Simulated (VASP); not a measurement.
# Ta in VASP: single point with PBE

Aim: the single point of Ta with PBE.

Program: VASP 6.6.1. These are calculated values, not measurements. Logs are shortened: lines on timing, memory, paths and dates and some standing lists are left out, and cuts for length are marked.

## 1. The cell of the first run

The cell holds a slab with vacuum, 3 atoms: a = 2.874 Å, b = 2.874 Å, c = 24.233 Å, α = 90.00°, β = 90.00°, γ = 109.47°.

## 2. Single point, PBE

The input, INCAR:

```
SYSTEM = Ta
PREC = Accurate
ENCUT = 400
EDIFF = 1E-6
ISMEAR = 1
SIGMA = 0.1
LREAL = .FALSE.
LASPH = .TRUE.
NELM = 120
ALGO = Normal
ISIF = 2
LWAVE = .FALSE.
LCHARG = .FALSE.
LDIPOL = .TRUE.
IDIPOL = 3
DIPOL = 0.5 0.5 0.341
GGA = PE
NBANDS = 24
GGA_COMPAT = .FALSE.
NELMDL = -8
```

The input, KPOINTS:

```
Automatic mesh
0
G
  12 12 1
  0 0 0
```

The input, POSCAR:

```
Ta
1.0
    2.8742890860      0.0000000044      0.0000000000
   -0.9580963242      2.7099057518      0.0000000000
    0.0000000000      0.0000000000     24.2328973590
Ta
3
Direct
    0.0000000000      0.0000000000      0.2475973018
    0.5000000000      0.5000000000      0.3402198603
    0.0000000000      0.0000000000      0.4349282571
```

Potentials or basis: VASP PAW PBE potentials, release 64 (Ta_pv).

On the command line:

```bash
cat potpaw_PBE.64/Ta_pv/POTCAR > POTCAR
mpirun -np 1 vasp_std > vasp.out
```

OUTCAR:

```text
SYSTEM = Ta
   PREC = Accurate
   ENCUT = 400
   EDIFF = 1E-6
   ISMEAR = 1
   LREAL = .FALSE.
   LASPH = .TRUE.
   NELM = 120
   ISIF = 2
   GGA = PE
   NELMDL = -8

 ion  position               nearest neighbor table
   1  0.000  0.000  0.248-   2 2.79   2 2.79   2 3.25   2 3.25
   2  0.500  0.500  0.340-   1 2.79   1 2.79   3 2.83   3 2.83   1 3.25   1 3.25   3 3.28   3 3.28

   3  0.000  0.000  0.435-   2 2.83   2 2.83   2 3.28   2 3.28

  LATTYP: Found a base centered orthorhombic cell.
 ALAT       =     3.3189431914
 B/A-ratio  =     1.4142135391
 C/A-ratio  =     7.3013896175

  Lattice vectors:

 A1 = (   2.8742890860,   0.0000000044,   0.0000000000)
 A2 = (  -0.9580963242,   2.7099057518,   0.0000000000)
 A3 = (   0.0000000000,   0.0000000000,  24.2328973590)

Analysis of symmetry for initial positions (statically):
=====================================================================
 Subroutine PRICEL returns:
 Original cell was already a primitive cell.

 Routine SETGRP: Setting up the symmetry group for a
 base centered orthorhombic supercell.

 Subroutine GETGRP returns: Found  4 space group operations
 (whereof  4 operations were pure point group operations)
 out of a pool of  8 trial point group operations.

The static configuration has the point symmetry C_2v.

Analysis of symmetry for dynamics (positions and initial velocities):
=====================================================================
 Subroutine PRICEL returns:
 Original cell was already a primitive cell.

 Routine SETGRP: Setting up the symmetry group for a
 base centered orthorhombic supercell.

 Subroutine GETGRP returns: Found  4 space group operations
 (whereof  4 operations were pure point group operations)
 out of a pool of  8 trial point group operations.

The dynamic configuration has the point symmetry C_2v.

 Subroutine INISYM returns: Found  4 space group operations
 (whereof  4 operations are pure point group operations),
 and found     1 'primitive' translations

----------------------------------------------------------------------------------------

                                     Primitive cell

  volume of cell :     188.7513

  direct lattice vectors                    reciprocal lattice vectors
     2.874289086  0.000000004  0.000000000     0.347912117  0.123005503  0.000000000
    -0.958096324  2.709905752  0.000000000    -0.000000001  0.369016523  0.000000000
     0.000000000  0.000000000 24.232897359     0.000000000  0.000000000  0.041266217

  length of vectors
     2.874289086  2.874289086 24.232897359     0.369016523  0.369016523  0.041266217

  position of ions in fractional coordinates (direct lattice)
     0.000000000  0.000000000  0.247597302
     0.500000000  0.500000000  0.340219860
     0.000000000  0.000000000  0.434928257

  ion indices of the primitive-cell ions
   primitive index   ion index
                 1           1
                 2           2
                 3           3

----------------------------------------------------------------------------------------

 KPOINTS: Automatic mesh

Automatic generation of k-mesh.
 Grid dimensions read from file:
 generate k-points for:   12   12    1

 Generating k-lattice:

  Cartesian coordinates                     Fractional coordinates (reciprocal lattice)
     0.028992676  0.010250459  0.000000000     0.083333333  0.000000000  0.000000000
    -0.000000000  0.030751377  0.000000000     0.000000000  0.083333333  0.000000000
     0.000000000  0.000000000  0.041266217     0.000000000  0.000000000  1.000000000

  Length of vectors
     0.030751377  0.030751377  0.041266217

  Shift w.r.t. Gamma in fractional coordinates (k-lattice)
     0.000000000  0.000000000  0.000000000

 Subroutine IBZKPT returns following result:
 ===========================================

 Found     43 irreducible k-points:

 Following reciprocal coordinates:
            Coordinates               Weight
  0.000000  0.000000  0.000000      1.000000
  0.083333  0.000000  0.000000      4.000000
  0.166667  0.000000  0.000000      4.000000
  0.250000  0.000000  0.000000      4.000000
  0.333333  0.000000  0.000000      4.000000
  0.416667  0.000000  0.000000      4.000000
[... 16 lines left out ...]
  0.500000  0.166667  0.000000      4.000000
 -0.416667  0.166667  0.000000      4.000000
 [... further k-points ...]
   k-points           NKPTS =     43   k-points in BZ     NKDIM =     43   number of bands    NBANDS=     24
   number of dos      NEDOS =    301   number of ions     NIONS =      3
   total plane-waves  NPLWV =  64000
   dimension x,y,z NGX =    20 NGY =   20 NGZ =  160
   dimension x,y,z NGXF=    40 NGYF=   40 NGZF=  320
   ions per type =               3
   NGX,Y,Z   is equivalent  to a cutoff of  11.57, 11.57, 10.98 a.u.
   NGXF,Y,Z  is equivalent  to a cutoff of  23.14, 23.14, 21.95 a.u.
 SYSTEM =  Ta
   PREC   = accura    normal or accurate (medium, high low for compatibility)
   ISTART =      0    job   : 0-new  1-cont  2-samecut
   ICHARG =      2    charge: 1-file 2-atom 10-const
   ISPIN  =      1    spin polarized calculation?
   LNONCOLLINEAR =      F non collinear calculations
   LSORBIT =      F    spin-orbit coupling
   LASPH  =      T    aspherical Exc in radial PAW
   ENCUT  =  400.0 eV  29.40 Ry    5.42 a.u.   4.69  4.69 39.52*2*pi/ulx,y,z
   NELM   =    120;   NELMIN=  2; NELMDL= -8     # of ELM steps
   EDIFF  = 0.1E-05   stopping-criterion for ELM
   LREAL  =      F    real-space projection
   EDIFFG = 0.1E-04   stopping-criterion for IOM
   NSW    =      0    number of steps for IOM
   IBRION =     -1    ionic relax: 0-MD 1-quasi-New 2-CG
   NFREE  =      0    steps in history (QN), initial steepest desc. (CG)
   ISIF   =      2    stress and relaxation
   ISYM   =      2    0-nonsym 1-usesym 2-fastsym
   POTIM  = 0.5000    time-step for ionic-motion
   TEBEG  =    0.0;   TEEND  =   0.0 temperature during run
   PSTRESS=    0.0 pullay stress
   NELECT =      33.0000    total number of electrons
   NUPDOWN=      -1.0000    fix difference up-down
   EMIN   =  10.00;   EMAX   =-10.00  energy-range for DOS
   EFERMI =   0.00;   METHOD = LEGACY
   ISMEAR =     1;   SIGMA  =   0.10  broadening in eV -4-tet -1-fermi 0-gaus
   EFERMI_NEDOS =   21; number of points for ismear=-14 and -15
   IALGO  =     38    algorithm
   IMIX   =      4    mixing-type and parameters
     AMIX     =   0.40;   BMIX     =  1.00
     AMIX_MAG =   1.60;   BMIX_MAG =  1.00
  volume/ion in A,a.u.               =      62.92       424.59
  Fermi-wavevector in a.u.,A,eV,Ry     =   0.915411  1.729876 11.401375  0.837977
  Thomas-Fermi vector in A             =   2.040149
   LORBIT       =      0    0 simple, 1 ext, 2 COOP (PROOUT), +10 PAW based schemes
   GGA     = PE    functional components
   LHFCALC =     F    Hartree Fock is set to
   AEXX    =    0.0000 exact exchange contribution
   IVDW    =     0    specifies the selected vdW correction
   LEPSILON=     F    determine dielectric tensor
   LRPA    =     F    only Hartree local field effects (RPA)
 non-spin polarized calculation
 Methfessel and Paxton  Order N= 1 SIGMA  =   0.10
  energy-cutoff  :      400.00
  volume of cell :      188.75
 maximum number of plane-waves:      3478
   NGX =  9   NGY =  9   NGZ = 79

 dipolmoment           0.000000      0.000000     -0.000660 electrons x Angstroem

 number of electron      33.0000012 magnetization

 dipolmoment           0.000000      0.000000      0.002354 electrons x Angstroem

 Free energy of the ion-electron system (eV)
  ---------------------------------------------------
  ext. energy  EPLUGINS =         0.00000000
  ---------------------------------------------------
  free energy    TOTEN  =       -33.12752684 eV

  energy without entropy =      -33.12946156  energy(sigma->0) =      -33.12817175

 E-fermi :  -1.6336     XC(G=0):  -4.4980

 val. band max:       -1.6485837734   @ k =  -0.1667   0.1667   0.0000
 cond. band min:      -1.6268600572   @ k =   0.3333   0.0833   0.0000
 fundamental gap:      0.0217237162
 Fermi energy:        -1.6335817801

 k-point     1 :       0.0000    0.0000    0.0000
  band No.  band energies     occupation
      1     -36.1346      2.00000
      2     -35.8412      2.00000
      3     -35.4041      2.00000
      4     -35.3368      2.00000
      5     -35.1530      2.00000
      6     -35.1428      2.00000
[... 16 lines left out ...]
     23       1.7375      0.00000
     24       2.1124      0.00000

 k-point     2 :       0.0833    0.0000    0.0000
  band No.  band energies     occupation
      1     -36.1179      2.00000
      2     -35.8452      2.00000
      3     -35.4274      2.00000
      4     -35.3894      2.00000
      5     -35.1825      2.00000
      6     -35.1639      2.00000
[... 16 lines left out ...]
     23       1.6574      0.00000
     24       2.0614      0.00000

 k-point     3 :       0.1667    0.0000    0.0000
  band No.  band energies     occupation
      1     -36.0724      2.00000
      2     -35.8615      2.00000
      3     -35.5302      2.00000
      4     -35.5166      2.00000
      5     -35.2359      2.00000
      6     -35.2174      2.00000
[... 16 lines left out ...]
     23       1.5428      0.00000
     24       1.8734      0.00000

 k-point     4 :       0.2500    0.0000    0.0000
  band No.  band energies     occupation
      1     -36.0185      2.00000
      2     -35.9018      2.00000
      3     -35.7049      2.00000
      4     -35.6801      2.00000
      5     -35.3004      2.00000
      6     -35.2750      2.00000
[... 16 lines left out ...]
     23       1.8423      0.00000
     24       1.8781      0.00000

 k-point     5 :       0.3333    0.0000    0.0000
  band No.  band energies     occupation
      1     -36.0325      2.00000
      2     -35.9718      2.00000
      3     -35.8612      2.00000
      4     -35.7959      2.00000
      5     -35.4020      2.00000
      6     -35.3267      2.00000
[... 16 lines left out ...]
     23       2.0975      0.00000
     24       2.5383      0.00000

 k-point     6 :       0.4167    0.0000    0.0000
  band No.  band energies     occupation
      1     -36.1267      2.00000
      2     -36.0426      2.00000
      3     -35.9977      2.00000
      4     -35.7653      2.00000
      5     -35.4608      2.00000
      6     -35.3736      2.00000
[... 16 lines left out ...]
     23       2.0821      0.00000
     24       2.9036      0.00000
[... 379 lines left out ...]
 k-point    21 :       0.3333    0.1667    0.0000
  band No.  band energies     occupation
      1     -36.0137      2.00000
      2     -35.9789      2.00000
      3     -35.8733      2.00000
      4     -35.7436      2.00000
      5     -35.5263      2.00000
      6     -35.4918      2.00000
[... 16 lines left out ...]
     23       2.6892      0.00000
     24       3.0671      0.00000

 k-point    22 :       0.4167    0.1667    0.0000
  band No.  band energies     occupation
      1     -36.0931      2.00000
      2     -36.0090      2.00000
      3     -35.9877      2.00000
      4     -35.7305      2.00000
      5     -35.5350      2.00000
      6     -35.5255      2.00000
[... 16 lines left out ...]
     23       2.7492      0.00000
     24       3.2050      0.00000

 k-point    23 :       0.5000    0.1667    0.0000
  band No.  band energies     occupation
      1     -36.1092      2.00000
      2     -36.0270      2.00000
      3     -35.9940      2.00000
      4     -35.7634      2.00000
      5     -35.5455      2.00000
      6     -35.4950      2.00000
[... 16 lines left out ...]
     23       2.7909      0.00000
     24       3.4499      0.00000

 k-point    24 :      -0.4167    0.1667    0.0000
  band No.  band energies     occupation
      1     -36.0504      2.00000
      2     -35.9694      2.00000
      3     -35.9299      2.00000
      4     -35.8121      2.00000
      5     -35.5384      2.00000
      6     -35.4488      2.00000
[... 16 lines left out ...]
     23       2.7640      0.00000
     24       3.2017      0.00000

 [... further k-points ...]

------------------------ aborting loop because EDIFF is reached ----------------------------------------

 vacuum level on the upper side and lower side of the slab       (xc-potential included)         0.024        -0.029

  FORCE on cell =-STRESS in cart. coord.  units (eV):
  Direction    XX          YY          ZZ          XY          YZ          ZX
  --------------------------------------------------------------------------------------
  -------------------------------------------------------------------------------------
  Total       -3.4430152     -3.4799991     -0.1026956     -0.0523032      0.0000000      0.0000000
  in kB      -29.2253385    -29.5392690     -0.8717109     -0.4439649      0.0000000      0.0000000
  external PRESSURE =     -19.8787728 kB  Pullay stress =       0.0000000 kB

 VOLUME and BASIS-vectors are now :
 -----------------------------------------------------------------------------
  energy-cutoff  :      400.00
  volume of cell :      188.75
      direct lattice vectors                 reciprocal lattice vectors
     2.874289086  0.000000004  0.000000000     0.347912117  0.123005503  0.000000000
    -0.958096324  2.709905752  0.000000000    -0.000000001  0.369016523  0.000000000
     0.000000000  0.000000000 24.232897359     0.000000000  0.000000000  0.041266217

 POSITION                                       TOTAL-FORCE (eV/Angst)
 -----------------------------------------------------------------------------------
      0.00000      0.00000      6.00000        -0.000000      0.000000     -0.128069
      0.95810      1.35495      8.24451        -0.000000      0.000000      0.284040
      0.00000      0.00000     10.53957         0.000000      0.000000     -0.155970
 -----------------------------------------------------------------------------------
    total drift:                                0.000000      0.000000     -0.000394

  FREE ENERGIE OF THE ION-ELECTRON SYSTEM (eV)
  ---------------------------------------------------
  free  energy   TOTEN  =       -33.1275268446 eV

  energy  without entropy=      -33.1294615579  energy(sigma->0) =      -33.12817175

 vacuum level on the upper side and lower side of the slab         3.159         3.104
```

Run time: 6.1 min. Hardware: 1 thread of Intel Xeon 8481C, shared host; peak memory 0.29 GiB.

What came out:

| Item | Value |
| --- | --- |
| Free energy | -33.1275 eV |
| Largest force | 0.284 eV/Å |
| Band gap on the k mesh | zero (an odd number of electrons rules out a gap without spin polarisation) |

Forces in eV/Å, atoms in the order of the input:
```
Ta   0.000  0.000 -0.128
Ta   0.000  0.000  0.284
Ta   0.000  0.000 -0.156
```

Caveat: spin-orbit coupling is left out, which moves the levels of the heavy elements.

The gap in the log of VASP goes by the Fermi energy; the results here count the filled bands.